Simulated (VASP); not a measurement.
# Ca3Pb13S16 (P1) in VASP: single point with HSE06

Aim: the single point of Ca3Pb13S16 with HSE06.

All numbers are computed with VASP 6.6.1; they aren't measurements. Logs are shortened: lines on timing, memory, paths and dates and some standing lists are left out, and cuts for length are marked.

## Step 1: The cell of the first run

The typed cell holds 64 atoms: a = 11.714 Å, b = 11.714 Å, c = 11.714 Å, α = 90.00°, β = 90.00°, γ = 90.00°.

## Step 2: Single point, HSE06

The input, POSCAR:

```
Ca3Pb13S16
1.0
   11.7138890000      0.0000000000      0.0000000000
    0.0000000000     11.7138890000      0.0000000000
    0.0000000000      0.0000000000     11.7138890000
S Ca Pb
32 6 26
Direct
    0.2416610000      0.9994420000      0.9988450000
    0.2497390000      0.0001660000      0.4997720000
    0.2495450000      0.4991100000      0.0003620000
    0.2504960000      0.5000950000      0.5005490000
    0.7552950000      0.9999570000      0.9927050000
    0.7506760000      0.9998280000      0.5054140000
    0.7506500000      0.5001340000      0.9996740000
    0.7506900000      0.5004060000      0.5006800000
    0.9987590000      0.2424980000      0.9992390000
    0.9929090000      0.2492370000      0.4986010000
    0.0001400000      0.7556120000      0.0057670000
    0.9934740000      0.7500130000      0.4944880000
    0.4999340000      0.2487080000      0.0003050000
    0.5077210000      0.2509790000      0.5010590000
    0.5011870000      0.7500160000      0.9932790000
    0.5079070000      0.7508140000      0.5052250000
    0.9987980000      0.9938900000      0.2425930000
    0.9935350000      0.9993750000      0.7555520000
    0.0006920000      0.5075660000      0.2500460000
    0.0001740000      0.5012460000      0.7510840000
    0.4994860000      0.9990660000      0.2488050000
    0.5072040000      0.9943460000      0.7499410000
    0.5009280000      0.5013050000      0.2504990000
    0.5010020000      0.5082370000      0.7506890000
    0.2501800000      0.2494620000      0.2505950000
    0.2500810000      0.2496840000      0.7491350000
    0.2431340000      0.7497440000      0.2504690000
    0.2588170000      0.7505610000      0.7495480000
    0.7509020000      0.2501320000      0.2580640000
    0.7494190000      0.2424390000      0.7436390000
    0.7551860000      0.7506170000      0.2583690000
    0.7467940000      0.7556150000      0.7440620000
    0.9989120000      0.9991760000      0.9994110000
    0.7503370000      0.2493710000      0.5008050000
    0.7507200000      0.7504380000      0.5007830000
    0.7504360000      0.9992700000      0.7493210000
    0.9993190000      0.7506110000      0.2500890000
    0.5021510000      0.7510170000      0.7494210000
    0.9982180000      0.9992980000      0.4994150000
    0.0001450000      0.5012370000      0.0006770000
    0.9993710000      0.5009060000      0.4993120000
    0.5010160000      0.9989280000      0.9986590000
    0.5026720000      0.9997260000      0.5013640000
    0.5003120000      0.5008400000      0.9995190000
    0.5018060000      0.5013590000      0.5011940000
    0.2489390000      0.2488760000      0.9998130000
    0.2500960000      0.2501010000      0.4998720000
    0.2496690000      0.7507030000      0.9999450000
    0.2503450000      0.7503510000      0.5001660000
    0.7505900000      0.2483710000      0.9986570000
    0.7509300000      0.7512870000      0.9989100000
    0.2481810000      0.9989240000      0.2486410000
    0.2498430000      0.9994520000      0.7500290000
    0.2496580000      0.5008110000      0.2502550000
    0.2513120000      0.5013050000      0.7504720000
    0.7508780000      0.9994740000      0.2511910000
    0.7511920000      0.5008860000      0.2516380000
    0.7501110000      0.5007140000      0.7493350000
    0.9990780000      0.2487280000      0.2498400000
    0.9985210000      0.2481860000      0.7497120000
    0.9985910000      0.7511300000      0.7500030000
    0.5010580000      0.2500830000      0.2510080000
    0.5013520000      0.2488600000      0.7494970000
    0.5016270000      0.7501460000      0.2513790000
```

The input, INCAR.step1:

```
SYSTEM = Ca3Pb13S16
ALGO     = Normal         ! electronic algorithm
EDIFF    = 1E-5           ! SCF threshold, eV
ENCUT    = 400            ! plane-wave cutoff, eV
GGA      = PE             ! functional
GGA_COMPAT= .False.      
ISIF     = 2              ! what is computed and relaxed
ISMEAR   = -1             ! smearing method
LASPH    = .True.         ! aspherical terms in the spheres
LCHARG   = .False.        ! write CHGCAR
LREAL    = Auto         
LWAVE    = .True.         ! write WAVECAR
NBANDS   = 346            ! bands
NCORE    = 2            
NELM     = 120            ! most SCF steps
PREC     = Accurate       ! precision mode
SIGMA    = 0.05           ! smearing width, eV
```

The input, INCAR.step2:

```
SYSTEM = Ca3Pb13S16
ALGO     = Normal         ! electronic algorithm
EDIFF    = 1E-6           ! SCF threshold, eV
ENCUT    = 400            ! plane-wave cutoff, eV
GGA      = PE             ! functional
GGA_COMPAT= .False.      
HFSCREEN = 0.2079         ! screening, 1/A
ISIF     = 2              ! what is computed and relaxed
ISMEAR   = -1             ! smearing method
ISTART   = 1            
LASPH    = .True.         ! aspherical terms in the spheres
LCHARG   = .False.        ! write CHGCAR
LHFCALC  = .True.         ! exact exchange
LREAL    = Auto         
LWAVE    = .False.        ! write WAVECAR
NBANDS   = 346            ! bands
NELM     = 120            ! most SCF steps
PREC     = Accurate       ! precision mode
PRECFOCK = Fast         
SIGMA    = 0.05           ! smearing width, eV
```

The input, KPOINTS:

```
k-points
0
Gamma
  1 1 1
  0 0 0
```

Potentials or basis: VASP PAW PBE potentials, release 64 (S, Ca_sv, Pb_d).

Launch:

```sh
cat potpaw_PBE.64/S/POTCAR potpaw_PBE.64/Ca_sv/POTCAR potpaw_PBE.64/Pb_d/POTCAR > POTCAR
cp INCAR.step1 INCAR
mpirun -np 4 vasp_gam > vasp.out
cp INCAR.step2 INCAR
mpirun -np 4 vasp_gam > vasp.out
```

OUTCAR:

```text
SYSTEM = Ca3Pb13S16
   EDIFF = 1E-6
   ENCUT = 400
   GGA = PE
   HFSCREEN = 0.2079
   ISIF = 2
   ISMEAR = -1
   ISTART = 1
   LASPH = .True.
   LHFCALC = .True.
   LREAL = Auto
   NELM = 120
   PREC = Accurate
   PRECFOCK = Fast

 ion  position               nearest neighbor table
   1  0.242  0.999  0.999-  33 2.84  48 2.92  53 2.92  46 2.92  52 2.93  42 3.04
   2  0.250  0.000  0.500-  49 2.93  47 2.93  53 2.93  52 2.94  39 2.95  43 2.96
   3  0.250  0.499  0.000-  40 2.92  54 2.93  55 2.93  46 2.93  44 2.94  48 2.95
   4  0.250  0.500  0.501-  55 2.93  47 2.93  49 2.93  54 2.93  41 2.94  45 2.94
   5  0.755  1.000  0.993-  36 2.85  33 2.85  50 2.91  51 2.91  42 2.98  56 3.03
   6  0.751  1.000  0.505-  36 2.86  39 2.90  43 2.91  35 2.92  34 2.92  56 2.98
[... 30 lines left out ...]
  37  0.999  0.751  0.250-  19 2.85  17 2.85  27 2.86  31 2.86  11 2.86  12 2.86
  38  0.502  0.751  0.749-  24 2.84  28 2.85  22 2.85  15 2.86  16 2.86  32 2.87
  39  0.998  0.999  0.499-   6 2.90  12 2.92  10 2.93   2 2.95  18 3.00  17 3.01  56 4.10  61 4.13
                            59 4.13  60 4.13
  40  0.000  0.501  0.001-   3 2.92  19 2.92   7 2.92  20 2.92  11 2.98   9 3.03  48 4.13  54 4.13
                            51 4.14
  41  0.999  0.501  0.499-   8 2.91  12 2.92  19 2.92   4 2.94  10 2.95  20 2.95  57 4.11  58 4.14
                            54 4.14
  42  0.501  0.999  0.999-  22 2.91  15 2.92  13 2.93  21 2.93   5 2.98   1 3.04  51 4.12  50 4.13
                            63 4.13  48 4.14  53 4.14
  43  0.503  1.000  0.501-   6 2.91  22 2.91  16 2.92  14 2.94  21 2.96   2 2.96  63 4.12  56 4.13
                            64 4.14
  44  0.500  0.501  1.000-  24 2.92  15 2.92   7 2.93   3 2.94  23 2.94  13 2.95  55 4.13
  45  0.502  0.501  0.501-   8 2.92  16 2.92  24 2.92  14 2.93  23 2.94   4 2.94  58 4.11  64 4.13
                            57 4.13  55 4.14
  46  0.249  0.249  1.000-   1 2.92   3 2.93   9 2.93  26 2.94  25 2.94  13 2.94  52 4.13  53 4.13

  47  0.250  0.250  0.500-  26 2.92  25 2.92   2 2.93   4 2.93  10 3.01  14 3.02
  48  0.250  0.751  1.000-   1 2.92  11 2.92  28 2.94  27 2.94   3 2.95  15 2.95  52 4.12  53 4.13
                            55 4.13  40 4.13  42 4.14
  49  0.250  0.750  0.500-  28 2.92  27 2.93   2 2.93   4 2.93  12 3.01  16 3.02  53 4.13  55 4.14
                            54 4.14
  50  0.751  0.248  0.999-   9 2.91   5 2.91  13 2.94   7 2.95  30 2.99  29 3.04  60 4.12  63 4.13
                            42 4.13  59 4.14
  51  0.751  0.751  0.999-   5 2.91  11 2.92  15 2.93   7 2.94  32 2.99  31 3.04  61 4.11  42 4.12
                            40 4.14
  52  0.248  0.999  0.249-  27 2.92  17 2.92   1 2.93  25 2.93   2 2.94  21 2.94  48 4.12  46 4.13
                            59 4.13
  53  0.250  0.999  0.750-   1 2.92  28 2.92  26 2.93   2 2.93  18 3.00  22 3.02  48 4.13  49 4.13
                            46 4.13  61 4.14  42 4.14
[... 14 lines left out ...]
  61  0.999  0.751  0.750-  18 2.91  20 2.93  32 2.95  12 2.99  11 3.00  28 3.05  51 4.11  39 4.13
                            58 4.13  53 4.14
  62  0.501  0.250  0.251-  29 2.93  14 2.93  13 2.94  25 2.94  21 2.94  23 2.94
  63  0.501  0.249  0.749-  30 2.91  14 2.91  13 2.94  26 2.94  22 2.98  24 3.04  43 4.12  50 4.13
                            42 4.13
  64  0.502  0.750  0.251-  23 2.91  21 2.92  31 2.97  16 2.97  15 3.02  27 3.03  56 4.13  45 4.13
                            57 4.13  43 4.14

  LATTYP: Found a simple cubic cell.
 ALAT       =    11.7138890000

  Lattice vectors:

 A1 = (  11.7138890000,   0.0000000000,   0.0000000000)
 A2 = (   0.0000000000,  11.7138890000,   0.0000000000)
 A3 = (   0.0000000000,   0.0000000000,  11.7138890000)

Analysis of symmetry for initial positions (statically):
=====================================================================
 Subroutine PRICEL returns:
 Original cell was already a primitive cell.

 Routine SETGRP: Setting up the symmetry group for a
 simple cubic supercell.

 Subroutine GETGRP returns: Found  1 space group operations
 (whereof  1 operations were pure point group operations)
 out of a pool of 48 trial point group operations.

The static configuration has the point symmetry C_1 .

Analysis of symmetry for dynamics (positions and initial velocities):
[... 208 lines left out ...]
   LASPH  =      T    aspherical Exc in radial PAW
   ENCUT  =  400.0 eV  29.40 Ry    5.42 a.u.  19.10 19.10 19.10*2*pi/ulx,y,z
   NELM   =    120;   NELMIN=  2; NELMDL=  0     # of ELM steps
   EDIFF  = 0.1E-05   stopping-criterion for ELM
   LREAL  =      T    real-space projection
   EDIFFG = 0.1E-04   stopping-criterion for IOM
   NSW    =      0    number of steps for IOM
   IBRION =     -1    ionic relax: 0-MD 1-quasi-New 2-CG
   NFREE  =      0    steps in history (QN), initial steepest desc. (CG)
   ISIF   =      2    stress and relaxation
   ISYM   =      3    0-nonsym 1-usesym 2-fastsym
   POTIM  = 0.5000    time-step for ionic-motion
   TEBEG  =    0.0;   TEEND  =   0.0 temperature during run
   PSTRESS=    0.0 pullay stress
   NELECT =     616.0000    total number of electrons
   NUPDOWN=      -1.0000    fix difference up-down
   EMIN   =  10.00;   EMAX   =-10.00  energy-range for DOS
   EFERMI =   0.00;   METHOD = LEGACY
   ISMEAR =    -1;   SIGMA  =   0.05  broadening in eV -4-tet -1-fermi 0-gaus
   EFERMI_NEDOS =   21; number of points for ismear=-14 and -15
   IALGO  =     38    algorithm
   IMIX   =      1    mixing-type and parameters
     AMIX     =   0.40;   BMIX     =  1.00
     AMIX_MAG =   1.60;   BMIX_MAG =  1.00
  volume/ion in A,a.u.               =      25.11       169.48
  Fermi-wavevector in a.u.,A,eV,Ry     =   1.189143  2.247154 19.239458  1.414060
  Thomas-Fermi vector in A             =   2.325257
   LORBIT       =      0    0 simple, 1 ext, 2 COOP (PROOUT), +10 PAW based schemes
   GGA     = PE    functional components
   LHFCALC =     T    Hartree Fock is set to
   PRECFOCK=fast      Normal, Fast or Accurate (Low or Medium for compatibility)
   ENCUT4O =  -1.0   cutoff for four orbital integrals eV
   NKREDX  =     1    reduce k-point grid by
   NKREDY  =     1    reduce k-point grid by
   NKREDZ  =     1    reduce k-point grid by
   AEXX    =    0.2500 exact exchange contribution
   HFSCREEN=    0.2079 screening length (either q_TF or 0.3 A-1)
   HFSCREENC=   0.2079 screening length for correlation (either q_TF or 0.3 A-1)
   ENCUTFOCK=  -1.0 apply spherical cutoff to Coloumb kernel
   IVDW    =     0    specifies the selected vdW correction
   LEPSILON=     F    determine dielectric tensor
   LRPA    =     F    only Hartree local field effects (RPA)
 non-spin polarized calculation
  energy-cutoff  :      400.00
  volume of cell :     1607.32
 maximum number of plane-waves:     14520
 NGX is ok and might be reduce to    80

 number of electron     615.9999810 magnetization

 Free energy of the ion-electron system (eV)
  ---------------------------------------------------
  ext. energy  EPLUGINS =         0.00000000
  ---------------------------------------------------
  free energy    TOTEN  =      -328.35034376 eV

  energy without entropy =     -328.35030891  energy(sigma->0) =     -328.35032633

 E-fermi :   5.9234     XC(G=0):  -8.0394

 val. band max:        5.3459412866   @ k =   0.0000   0.0000   0.0000
 cond. band min:       6.5071927158   @ k =   0.0000   0.0000   0.0000
 fundamental gap:      1.1612514292
 Fermi energy:         5.9233527274

 k-point     1 :       0.0000    0.0000    0.0000
  band No.  band energies     occupation
      1     -38.4352      2.00000
      2     -38.3735      2.00000
      3     -38.2800      2.00000
      4     -38.2591      2.00000
      5     -38.2477      2.00000
      6     -38.2346      2.00000
[... 312 lines left out ...]
    319       7.6860      0.00000
    320       7.7091      0.00000
 [bands above 320 left out]

------------------------ aborting loop because EDIFF is reached ----------------------------------------

  FORCE on cell =-STRESS in cart. coord.  units (eV):
  Direction    XX          YY          ZZ          XY          YZ          ZX
  --------------------------------------------------------------------------------------
  -------------------------------------------------------------------------------------
  Total       39.1578598     45.9546412     38.7525386     -0.1378987      0.0595617      0.0203874
  in kB       39.0324863     45.8075061     38.6284629     -0.1374571      0.0593710      0.0203221
  external PRESSURE =      41.1561518 kB  Pullay stress =       0.0000000 kB

 VOLUME and BASIS-vectors are now :
 -----------------------------------------------------------------------------
  energy-cutoff  :      400.00
  volume of cell :     1607.32
      direct lattice vectors                 reciprocal lattice vectors
    11.713889000  0.000000000  0.000000000     0.085368745  0.000000000  0.000000000
     0.000000000 11.713889000  0.000000000     0.000000000  0.085368745  0.000000000
     0.000000000  0.000000000 11.713889000     0.000000000  0.000000000  0.085368745

 POSITION                                       TOTAL-FORCE (eV/Angst)
 -----------------------------------------------------------------------------------
      2.83079     11.70735     11.70036        -0.044980     -0.031425      0.059945
      2.92541      0.00194      5.85427         0.055286     -0.024767     -0.063206
      2.92314      5.84652      0.00424         0.068400      0.025573     -0.010614
      2.93428      5.85806      5.86338        -0.002777      0.017176     -0.004211
      8.84744     11.71339     11.62844        -0.047496     -0.024177      0.032480
      8.79334     11.71187      5.92036        -0.067688     -0.023688     -0.046298
[... 56 lines left out ...]
      5.87278      2.91512      8.77952        -0.112299      0.068127      0.087774
      5.87600      8.78713      2.94463        -0.015343      0.018167     -0.020574
 -----------------------------------------------------------------------------------
    total drift:                                0.002578      0.001866      0.001683

  FREE ENERGIE OF THE ION-ELECTRON SYSTEM (eV)
  ---------------------------------------------------
  free  energy   TOTEN  =      -328.3503437584 eV

  energy  without entropy=     -328.3503089107  energy(sigma->0) =     -328.35032633
```

Run time: 27 min. Hardware: 4 MPI ranks of Intel Xeon Platinum 8375C at 2.90GHz (Ice Lake), shared host; peak memory 0.79 GiB.

What came out:

| Property | Result |
| --- | --- |
| Free energy | -328.3503 eV |
| Pressure | 4.1 GPa |
| Largest force | 0.230 eV/Å |
| Band gap on the k mesh | 1.16 eV |

Forces in eV/Å, atoms in the order of the input:
```
S   -0.045 -0.031  0.060
S    0.055 -0.025 -0.063
S    0.068  0.026 -0.011
S   -0.003  0.017 -0.004
S   -0.047 -0.024  0.032
S   -0.068 -0.024 -0.046
S   -0.078  0.020  0.043
S   -0.001  0.013 -0.046
S    0.069 -0.068 -0.062
S   -0.035  0.057  0.083
S    0.041 -0.041  0.024
S    0.067 -0.044 -0.015
S   -0.053  0.058  0.055
S    0.028 -0.030 -0.076
S   -0.036 -0.076 -0.129
S   -0.068  0.006  0.035
S    0.054  0.055  0.085
S    0.044  0.125 -0.053
S   -0.025  0.050  0.085
S    0.039 -0.115 -0.069
S   -0.044  0.149  0.080
S   -0.042  0.052 -0.089
S    0.016 -0.143  0.014
S   -0.033  0.040 -0.017
S    0.060 -0.006 -0.070
S   -0.062  0.042  0.081
S   -0.129  0.008 -0.057
S    0.115 -0.050  0.059
S   -0.070  0.024  0.040
S    0.083  0.033  0.067
S    0.033 -0.040 -0.090
S    0.032 -0.102  0.143
Ca   0.005  0.025 -0.016
Ca   0.006  0.024 -0.056
Ca   0.007 -0.008 -0.040
Ca   0.004  0.021 -0.016
Ca   0.019 -0.022  0.007
Ca  -0.045 -0.026  0.035
Pb   0.123  0.032  0.013
Pb  -0.026 -0.068 -0.062
Pb   0.080 -0.069  0.091
Pb  -0.053  0.095  0.128
Pb  -0.158  0.069 -0.153
Pb   0.026 -0.070  0.079
Pb  -0.081 -0.088 -0.082
Pb   0.092  0.086 -0.002
Pb  -0.002 -0.013 -0.003
Pb   0.069 -0.058 -0.003
Pb  -0.005  0.024  0.000
Pb  -0.080  0.113  0.078
Pb  -0.085 -0.114  0.077
Pb   0.174  0.084  0.100
Pb  -0.002  0.026 -0.043
Pb   0.081 -0.073  0.003
Pb  -0.093 -0.074 -0.015
Pb  -0.116  0.071 -0.013
Pb  -0.090 -0.083 -0.088
Pb   0.052 -0.061  0.007
Pb   0.072  0.062 -0.044
Pb   0.165  0.155  0.007
Pb   0.100 -0.086 -0.057
Pb  -0.080 -0.017 -0.088
Pb  -0.112  0.068  0.088
Pb  -0.015  0.018 -0.021
```

Caveat: the k points lie up to 0.54 Å⁻¹ apart; the PAW data sets were made with another functional, which shifts forces and pressure a little; spin-orbit coupling is left out, which moves the levels of the heavy elements.
